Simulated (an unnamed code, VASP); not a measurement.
# AgAs2: VASP beside the unnamed code

```
Ag As
1.0
     4.91604    0.00000    0.00000
    -2.45802    4.25742    0.00000
     0.00000    0.00000    2.79288
Ag As
1 2
Direct
  0.00000 0.00000 0.00000
  0.33333 0.66667 0.50000
  0.66667 0.33333 0.50000
```

Alike in both runs: functional PBE; k mesh 12 × 12 × 16; occupations gaussian, width 0.1 eV; no spin polarisation.

The unnamed code relaxed the structure, and its values are those at the end. VASP's run is a single point on that final structure, the one shown.

|  | VASP | unnamed code |
| --- | --- | --- |
| version | VASP 6.6.1 | unnamed code |
| potentials or method | VASP PAW PBE potentials, release 64 (Ag, As) | scalar-relativistic, plane waves, PAW |
| plane-wave cutoff (eV) | 520 | 420 |
| valence electrons in the cell | 21 | 49 |

```tsv
	VASP	unnamed code	unnamed code less VASP
gap on the k mesh at the Fermi level (eV)	none	none	-
pressure (GPa)	0.0	0.0	-0.04
```

A gap of «none» marks a metal or a gap that the smearing closes. The functional is the same, so the differences come from potentials, cutoffs and numerics. VASP's potentials hold 21 valence electrons a cell and the unnamed code's 49, so a difference there can come from the potentials and not from the codes.

How long it took:

- unnamed code: 35 s of wall time on 1 thread of an Intel Xeon 6975P-C (Granite Rapids), started by `dft run input.yaml --threads 1 --pin off --max-ram 2560MiB --backend cpu --events-out ev --progress --plain --runs-dir out`.

Each time is that of a single run on a shared host, so it is rough. The unnamed code's time covers its whole relaxation, of 5 steps. The unnamed code was a development build. These times show the scale of the cost.
